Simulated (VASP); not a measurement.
Wanted: the native input for a VASP 6.6.1 run.

```
Task                   : single point
Functional             : LDA
Potentials or basis    : VASP PAW LDA potentials, release 64 (Mg, O)
Cutoff                 : 520 eV
k mesh                 : 9 × 9 × 1
Occupations            : gaussian, width 0.02 eV
Spin                   : no spin polarisation
Dipole correction      : yes
Further INCAR settings : ALGO = Normal; EDIFF = 1e-06; NBANDS = 11; NELMDL = -8
```

The structure of MgO lies in POSCAR:

```
MgO
1.0
    3.2080000000      0.0000000000      0.0000000000
   -1.6040000000      2.7782094953      0.0000000000
    0.0000000000      0.0000000000     28.0000000000
Mg O
1 1
Direct
    0.3333333333      0.6666666667      0.5127500000
    0.6666666667      0.3333333333      0.4872500000
```

These files were run (other wordings do the same):

INCAR

```
  PREC = Accurate
  ENCUT = 520
  EDIFF = 1E-6
  ISMEAR = 0
  SIGMA = 0.02
  LREAL = F
  LASPH = T
  NELM = 120
  ALGO = Normal
  ISIF = 2
  LWAVE = F
  LCHARG = F
  LDIPOL = T
  IDIPOL = 3
  DIPOL = 0.5 0.5 0.500
  NBANDS = 11
  GGA_COMPAT = F
  NELMDL = -8
```

KPOINTS

```
Automatic mesh
0
Gamma
  9 9 1
```

Potentials or basis: VASP PAW LDA potentials, release 64 (Mg, O).

Command:

```sh
$ cat potpaw_LDA.64/Mg/POTCAR potpaw_LDA.64/O/POTCAR > POTCAR
$ mpirun -np 1 vasp_std > vasp.out
```

It gave:

* Largest force: 3.611 eV/Å
* Band gap on the k mesh: 1.00 eV, direct

It took 40 s on 1 thread of Intel(R) Xeon(R) Platinum 8559C (Emerald Rapids) (shared host), peak memory 0.26 GiB.
